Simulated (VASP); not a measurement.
Wanted: the native input for a VASP 6.6.1 run.

- Task: single point
- Functional: r2SCAN
- Potentials or basis: VASP PAW PBE potentials, release 64 (Mg, Se)
- Cutoff: 660 eV
- k mesh: 8 × 8 × 8
- Occupations: gaussian, width 0.01 eV
- Spin: no spin polarisation
- Dipole correction: no
- Further INCAR settings: ALGO = Normal; EDIFF = 1e-06; NBANDS = 11

The system is MgSe.

```
Mg Se
1.0
     0.00000    3.06275    3.06275
     3.06275    0.00000    3.06275
     3.06275    3.06275    0.00000
Mg Se
1 1
Direct
  0.00000 0.00000 0.00000
  0.25000 0.25000 0.25000
```

This cell differs from its parent crystal: strain +3.0%.

These files were run (other wordings do the same):

POSCAR

```
MgSe
1.0
    0.0000000000      3.0627477297      3.0627477297
    3.0627477297      0.0000000000      3.0627477297
    3.0627477297      3.0627477297      0.0000000000
Mg Se
1 1
Direct
    0.0000000000      0.0000000000      0.0000000000
    0.2500000000      0.2500000000      0.2500000000
```

INCAR.step1

```
ALGO = Normal
EDIFF = 1E-5
ENCUT = 660
GGA = PE
GGA_COMPAT = F
ISMEAR = 0
LASPH = T
LCHARG = F
LREAL = F
LWAVE = T
NBANDS = 11
NELM = 120
PREC = Accurate
SIGMA = 0.01
```

INCAR.step2

```
ALGO = Normal
EDIFF = 1E-6
ENCUT = 660
GGA_COMPAT = F
ISIF = 2
ISMEAR = 0
ISTART = 1
LASPH = T
LCHARG = F
LMIXTAU = T
LREAL = F
LWAVE = F
METAGGA = R2SCAN
NBANDS = 11
NELM = 120
PREC = Accurate
SIGMA = 0.01
```

KPOINTS

```
k-points
0
Gamma
  8 8 8
```

Potentials or basis: VASP PAW PBE potentials, release 64 (Mg, Se).

The run is started by

```console
$ cat potpaw_PBE.64/Mg/POTCAR potpaw_PBE.64/Se/POTCAR > POTCAR
$ cp INCAR.step1 INCAR
$ mpirun -np 1 vasp_std > vasp.out
$ cp INCAR.step2 INCAR
$ mpirun -np 1 vasp_std > vasp.out
```

Results of the run:

- Pressure: -3.9 GPa
- Band gap on the k mesh: 2.92 eV, direct

Caveat: the cell differs from its parent crystal (strain +3.0%); the PAW data sets were made with another functional, which shifts forces and pressure a little.

It took 50 s on 1 thread of Intel(R) Xeon(R) Platinum 8375C CPU @ 2.90GHz (Ice Lake) (shared host), peak memory 0.23 GiB.
